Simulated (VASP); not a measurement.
# AlNi (Cmmm) in VASP: notebook

The runs below take AlNi through single point, with PBEsol.

All numbers are computed with VASP 6.6.1; they aren't measurements. Logs are shortened: lines on timing, memory, paths and dates and some standing lists are left out, and cuts for length are marked.

### 1 The cell of the first run

It takes space group Cmmm (No. 65, orthorhombic). Conventional cell: a = 3.877 Å, b = 3.906 Å, c = 3.099 Å, α = 90.00°, β = 90.00°, γ = 90.00°. Ni (site symmetry mmm) has 8 Al at 2.48 to 2.49 Å and 6 Ni at 2.75 to 3.10 Å within 3.3 Å. Al (site symmetry mmm) has 8 Ni at 2.48 to 2.49 Å and 6 Al at 2.75 to 3.10 Å within 3.3 Å.

### 2 Single point, PBEsol, collinear spin, ferromagnetic start

Contents of INCAR:

```
SYSTEM = AlNi
ALGO = Normal
EDIFF = 1E-6
ENCUT = 690
GGA = PS
GGA_COMPAT = .False.
ISIF = 2
ISMEAR = -1
ISPIN = 2
LASPH = .True.
LCHARG = .False.
LMAXMIX = 4
LORBIT = 11
LREAL = .False.
LWAVE = .False.
MAGMOM = 1 0
NBANDS = 22
NELM = 200
NUPDOWN = 1.0
PREC = Accurate
SIGMA = 0.05
```

Contents of KPOINTS:

```
k-points
0
Gamma
  8 8 7
  0 0 0
```

Contents of POSCAR:

```
AlNi
1.0
    1.9386940000     -1.9531901500      0.0000000000
    1.9386940000      1.9531901500      0.0000000000
    0.0000000000      0.0000000000      3.0994300413
Ni Al
1 1
Direct
    0.5000000000      0.5000000000      0.5000000000
    0.0000000000      0.0000000000      0.0000000000
```

Potentials or basis: VASP PAW PBE potentials, release 64 (Ni_sv_GW, Al).

Command:

```sh
> cat potpaw_PBE.64/Ni_sv_GW/POTCAR potpaw_PBE.64/Al/POTCAR > POTCAR
> mpirun -np 1 vasp_std > vasp.out
```

OUTCAR:

```text
SYSTEM = AlNi
   EDIFF = 1E-6
   ENCUT = 690
   GGA = PS
   ISIF = 2
   ISMEAR = -1
   ISPIN = 2
   LASPH = .True.
   LORBIT = 11
   LREAL = .False.
   NELM = 200
   NUPDOWN = 1.0
   PREC = Accurate

 ion  position               nearest neighbor table
   1  0.500  0.500  0.500-   2 2.48   2 2.48   2 2.48   2 2.48   2 2.49   2 2.49   2 2.49   2 2.49

   2  0.000  0.000  0.000-   1 2.48   1 2.48   1 2.48   1 2.48   1 2.49   1 2.49   1 2.49   1 2.49

  LATTYP: Found a base centered orthorhombic cell.
 ALAT       =     3.8773880000
 B/A-ratio  =     1.0074772759
 C/A-ratio  =     0.7993603017

  Lattice vectors:

 A1 = (   1.9386940000,  -1.9531901500,   0.0000000000)
 A2 = (   1.9386940000,   1.9531901500,   0.0000000000)
 A3 = (   0.0000000000,   0.0000000000,   3.0994300413)

Analysis of symmetry for initial positions (statically):
=====================================================================
 Subroutine PRICEL returns:
 Original cell was already a primitive cell.

 Routine SETGRP: Setting up the symmetry group for a
 base centered orthorhombic supercell.

 Subroutine GETGRP returns: Found  8 space group operations
 (whereof  8 operations were pure point group operations)
 out of a pool of  8 trial point group operations.

The static configuration has the point symmetry D_2h.

Analysis of symmetry for dynamics (positions and initial velocities):
=====================================================================
 Subroutine PRICEL returns:
 Original cell was already a primitive cell.

 Routine SETGRP: Setting up the symmetry group for a
 base centered orthorhombic supercell.

 Subroutine GETGRP returns: Found  8 space group operations
 (whereof  8 operations were pure point group operations)
 out of a pool of  8 trial point group operations.

The dynamic configuration has the point symmetry D_2h.

Analysis of structural, dynamic, and magnetic symmetry:
=====================================================================
 Subroutine PRICEL returns:
 Original cell was already a primitive cell.

 Routine SETGRP: Setting up the symmetry group for a
 base centered orthorhombic supercell.

 Subroutine GETGRP returns: Found  8 space group operations
 (whereof  8 operations were pure point group operations)
 out of a pool of  8 trial point group operations.

The overall configuration has the point symmetry D_2h.

 Subroutine INISYM returns: Found  8 space group operations
 (whereof  8 operations are pure point group operations),
 and found     1 'primitive' translations

----------------------------------------------------------------------------------------

                                     Primitive cell

  volume of cell :      23.4728

  direct lattice vectors                    reciprocal lattice vectors
     1.938694000 -1.953190150  0.000000000     0.257905580 -0.255991461  0.000000000
     1.938694000  1.953190150  0.000000000     0.257905580  0.255991461  0.000000000
     0.000000000  0.000000000  3.099430041     0.000000000  0.000000000  0.322639965

  length of vectors
     2.751996764  2.751996764  3.099430041     0.363382603  0.363382603  0.322639965

  position of ions in fractional coordinates (direct lattice)
     0.500000000  0.500000000  0.500000000
     0.000000000  0.000000000  0.000000000

  ion indices of the primitive-cell ions
   primitive index   ion index
                 1           1
                 2           2

----------------------------------------------------------------------------------------

 KPOINTS: k-points

Automatic generation of k-mesh.
 Grid dimensions read from file:
 generate k-points for:    8    8    7

 Generating k-lattice:

  Cartesian coordinates                     Fractional coordinates (reciprocal lattice)
     0.032238197 -0.031998933  0.000000000     0.125000000  0.000000000  0.000000000
     0.032238197  0.031998933  0.000000000     0.000000000  0.125000000  0.000000000
     0.000000000  0.000000000  0.046091424     0.000000000  0.000000000  0.142857143

  Length of vectors
     0.045422825  0.045422825  0.046091424

  Shift w.r.t. Gamma in fractional coordinates (k-lattice)
     0.000000000  0.000000000  0.000000000

 Subroutine IBZKPT returns following result:
 ===========================================

 Found     84 irreducible k-points:

 Following reciprocal coordinates:
            Coordinates               Weight
  0.000000  0.000000  0.000000      1.000000
  0.125000  0.000000  0.000000      4.000000
  0.250000  0.000000  0.000000      4.000000
  0.375000  0.000000  0.000000      4.000000
  0.500000  0.000000  0.000000      2.000000
  0.125000  0.125000  0.000000      2.000000
[... 16 lines left out ...]
  0.125000  0.000000  0.142857      8.000000
  0.250000  0.000000  0.142857      8.000000
 [... further k-points ...]
   k-points           NKPTS =     84   k-points in BZ     NKDIM =     84   number of bands    NBANDS=     22
   number of dos      NEDOS =    301   number of ions     NIONS =      2
   total plane-waves  NPLWV =  16128
   dimension x,y,z NGX =    24 NGY =   24 NGZ =   28
   dimension x,y,z NGXF=    48 NGYF=   48 NGZF=   56
   ions per type =               1   1
   NGX,Y,Z   is equivalent  to a cutoff of  14.50, 14.50, 15.02 a.u.
   NGXF,Y,Z  is equivalent  to a cutoff of  29.00, 29.00, 30.04 a.u.
 SYSTEM =  AlNi
   PREC   = accura    normal or accurate (medium, high low for compatibility)
   ISTART =      0    job   : 0-new  1-cont  2-samecut
   ICHARG =      2    charge: 1-file 2-atom 10-const
   ISPIN  =      2    spin polarized calculation?
   LNONCOLLINEAR =      F non collinear calculations
   LSORBIT =      F    spin-orbit coupling
   LASPH  =      T    aspherical Exc in radial PAW
   ENCUT  =  690.0 eV  50.71 Ry    7.12 a.u.   5.89  5.89  6.64*2*pi/ulx,y,z
   NELM   =    200;   NELMIN=  2; NELMDL= -5     # of ELM steps
   EDIFF  = 0.1E-05   stopping-criterion for ELM
   LREAL  =      F    real-space projection
   EDIFFG = 0.1E-04   stopping-criterion for IOM
   NSW    =      0    number of steps for IOM
   IBRION =     -1    ionic relax: 0-MD 1-quasi-New 2-CG
   NFREE  =      0    steps in history (QN), initial steepest desc. (CG)
   ISIF   =      2    stress and relaxation
   ISYM   =      2    0-nonsym 1-usesym 2-fastsym
   POTIM  = 0.5000    time-step for ionic-motion
   TEBEG  =    0.0;   TEEND  =   0.0 temperature during run
   PSTRESS=    0.0 pullay stress
   NELECT =      21.0000    total number of electrons
   NUPDOWN=       1.0000    fix difference up-down
   EMIN   =  10.00;   EMAX   =-10.00  energy-range for DOS
   EFERMI =   0.00;   METHOD = LEGACY
   ISMEAR =    -1;   SIGMA  =   0.05  broadening in eV -4-tet -1-fermi 0-gaus
   EFERMI_NEDOS =   21; number of points for ismear=-14 and -15
   IALGO  =     38    algorithm
   IMIX   =      4    mixing-type and parameters
     AMIX     =   0.40;   BMIX     =  1.00
     AMIX_MAG =   1.60;   BMIX_MAG =  1.00
  volume/ion in A,a.u.               =      11.74        79.20
  Fermi-wavevector in a.u.,A,eV,Ry     =   1.577464  2.980974 33.856627  2.488392
  Thomas-Fermi vector in A             =   2.678142
   LORBIT       =     11    0 simple, 1 ext, 2 COOP (PROOUT), +10 PAW based schemes
   GGA     = PS    functional components
   LHFCALC =     F    Hartree Fock is set to
   AEXX    =    0.0000 exact exchange contribution
   IVDW    =     0    specifies the selected vdW correction
   LEPSILON=     F    determine dielectric tensor
   LRPA    =     F    only Hartree local field effects (RPA)
 spin polarized calculation
  energy-cutoff  :      690.00
  volume of cell :       23.47
 maximum number of plane-waves:       984
   NGX = 11   NGY = 11   NGZ = 13

 number of electron      20.9999999 magnetization       1.0000000

 Free energy of the ion-electron system (eV)
  ---------------------------------------------------
  ext. energy  EPLUGINS =         0.00000000
  ---------------------------------------------------
  free energy    TOTEN  =       -11.93904193 eV

  energy without entropy =      -11.93154723  energy(sigma->0) =      -11.93529458

 E-fermi :   8.5532     XC(G=0): -12.5623

 val. band max:       10.9946115213   @ k =   0.2500   0.2500   0.1429
 cond. band min:       8.5881266238   @ k =   0.2500   0.1250   0.4286
 fundamental gap:     -2.4064848975
 Fermi energy:        11.0003591908

 spin component 1

 k-point     1 :       0.0000    0.0000    0.0000
  band No.  band energies     occupation
      1     -94.3785      1.00000
      2     -54.9390      1.00000
      3     -54.8829      1.00000
      4     -54.8801      1.00000
      5      -2.0326      1.00000
      6       5.3682      1.00000
[... 14 lines left out ...]
     21      32.6318      0.00000
     22      32.6415      0.00000

 k-point     2 :       0.1250    0.0000    0.0000
  band No.  band energies     occupation
      1     -94.3782      1.00000
      2     -54.9386      1.00000
      3     -54.8876      1.00000
      4     -54.8808      1.00000
      5      -1.7182      1.00000
      6       5.4446      1.00000
[... 14 lines left out ...]
     21      32.3996      0.00000
     22      32.8220      0.00000

 k-point     3 :       0.2500    0.0000    0.0000
  band No.  band energies     occupation
      1     -94.3771      1.00000
      2     -54.9373      1.00000
      3     -54.9009      1.00000
      4     -54.8799      1.00000
      5      -0.7921      1.00000
      6       5.3935      1.00000
[... 14 lines left out ...]
     21      29.9644      0.00000
     22      33.4700      0.00000
[... 476 lines left out ...]
 k-point    23 :       0.1250    0.0000    0.1429
  band No.  band energies     occupation
      1     -94.3780      1.00000
      2     -54.9403      1.00000
      3     -54.8874      1.00000
      4     -54.8807      1.00000
      5      -1.3966      1.00000
      6       5.3491      1.00000
[... 14 lines left out ...]
     21      32.0379      0.00000
     22      33.4467      0.00000

 k-point    24 :       0.2500    0.0000    0.1429
  band No.  band energies     occupation
      1     -94.3770      1.00000
      2     -54.9390      1.00000
      3     -54.9008      1.00000
      4     -54.8798      1.00000
      5      -0.4821      1.00000
      6       5.4848      1.00000
[... 14 lines left out ...]
     21      29.6131      0.00000
     22      33.3203      0.00000

 [... further k-points ...]

 spin component 2

 k-point     1 :       0.0000    0.0000    0.0000
  band No.  band energies     occupation
      1     -93.6119      1.00000
      2     -54.2145      1.00000
      3     -54.1231      1.00000
      4     -54.1193      1.00000
      5      -1.7102      1.00000
      6       6.1032      1.00000
[... 14 lines left out ...]
     21      32.9298      0.00000
     22      32.9348      0.00000

 k-point     2 :       0.1250    0.0000    0.0000
  band No.  band energies     occupation
      1     -93.6116      1.00000
      2     -54.2140      1.00000
      3     -54.1276      1.00000
      4     -54.1203      1.00000
      5      -1.3955      1.00000
      6       6.1817      1.00000
[... 14 lines left out ...]
     21      32.7273      0.00000
     22      33.1538      0.00000

 k-point     3 :       0.2500    0.0000    0.0000
  band No.  band energies     occupation
      1     -93.6105      1.00000
      2     -54.2127      1.00000
      3     -54.1412      1.00000
      4     -54.1195      1.00000
      5      -0.4676      1.00000
      6       6.0790      1.00000
[... 14 lines left out ...]
     21      30.2977      0.00000
     22      33.8011      0.00000
[... 476 lines left out ...]
 k-point    23 :       0.1250    0.0000    0.1429
  band No.  band energies     occupation
      1     -93.6114      1.00000
      2     -54.2157      1.00000
      3     -54.1274      1.00000
      4     -54.1201      1.00000
      5      -1.0739      1.00000
      6       6.0368      1.00000
[... 14 lines left out ...]
     21      32.3755      0.00000
     22      33.7669      0.00000

 k-point    24 :       0.2500    0.0000    0.1429
  band No.  band energies     occupation
      1     -93.6104      1.00000
      2     -54.2144      1.00000
      3     -54.1411      1.00000
      4     -54.1194      1.00000
      5      -0.1574      1.00000
      6       6.1803      1.00000
[... 14 lines left out ...]
     21      29.9466      0.00000
     22      33.6639      0.00000

 [... further k-points ...]

------------------------ aborting loop because EDIFF is reached ----------------------------------------

  FORCE on cell =-STRESS in cart. coord.  units (eV):
  Direction    XX          YY          ZZ          XY          YZ          ZX
  --------------------------------------------------------------------------------------
  -------------------------------------------------------------------------------------
  Total        0.9886147      0.7354601     -0.1251363      0.0000000      0.0000000      0.0000000
  in kB       67.4795227     50.2000390     -8.5413839      0.0000000      0.0000000      0.0000000
  external PRESSURE =      36.3793926 kB  Pullay stress =       0.0000000 kB

 VOLUME and BASIS-vectors are now :
 -----------------------------------------------------------------------------
  energy-cutoff  :      690.00
  volume of cell :       23.47
      direct lattice vectors                 reciprocal lattice vectors
     1.938694000 -1.953190150  0.000000000     0.257905580 -0.255991461  0.000000000
     1.938694000  1.953190150  0.000000000     0.257905580  0.255991461  0.000000000
     0.000000000  0.000000000  3.099430041     0.000000000  0.000000000  0.322639965

 POSITION                                       TOTAL-FORCE (eV/Angst)
 -----------------------------------------------------------------------------------
      1.93869      0.00000      1.54972        -0.000000      0.000000      0.000000
      0.00000      0.00000      0.00000         0.000000      0.000000      0.000000
 -----------------------------------------------------------------------------------
    total drift:                                0.000000      0.000000     -0.000000

  FREE ENERGIE OF THE ION-ELECTRON SYSTEM (eV)
  ---------------------------------------------------
  free  energy   TOTEN  =       -11.9390419333 eV

  energy  without entropy=      -11.9315472273  energy(sigma->0) =      -11.93529458

 total charge

# of ion       s       p       d       f       tot
--------------------------------------------------
    1        2.242   6.338   7.855   0.002  16.437
    2        0.384   0.432   0.000   0.000   0.816
--------------------------------------------------
tot          2.626   6.770   7.855   0.002  17.253

 magnetization (x)

# of ion       s       p       d       f       tot
--------------------------------------------------
    1        0.025   0.064   0.608   0.000   0.697
    2        0.010   0.056   0.000   0.000   0.065
--------------------------------------------------
tot          0.034   0.119   0.608   0.000   0.763
```

It took 42 s on 1 thread of Intel Xeon 6975P-C (Granite Rapids), shared host; peak memory 0.25 GiB.

Results:

* Free energy: -11.9390 eV
* Pressure: 3.6 GPa
* Net moment: 1.00 μB per cell
* Site moments: Ni +0.70; Al +0.07 μB
* Valence electrons inside the program's atomic spheres: Ni 16.44; Al 0.82

Caveat: the stress differs along the axes, from -1 to 7 GPa; the PAW data sets were made with another functional, which shifts forces and pressure a little; the total moment is fixed, so each spin has its own Fermi level and the state may be an excited one.

[end of part 1 of 2]
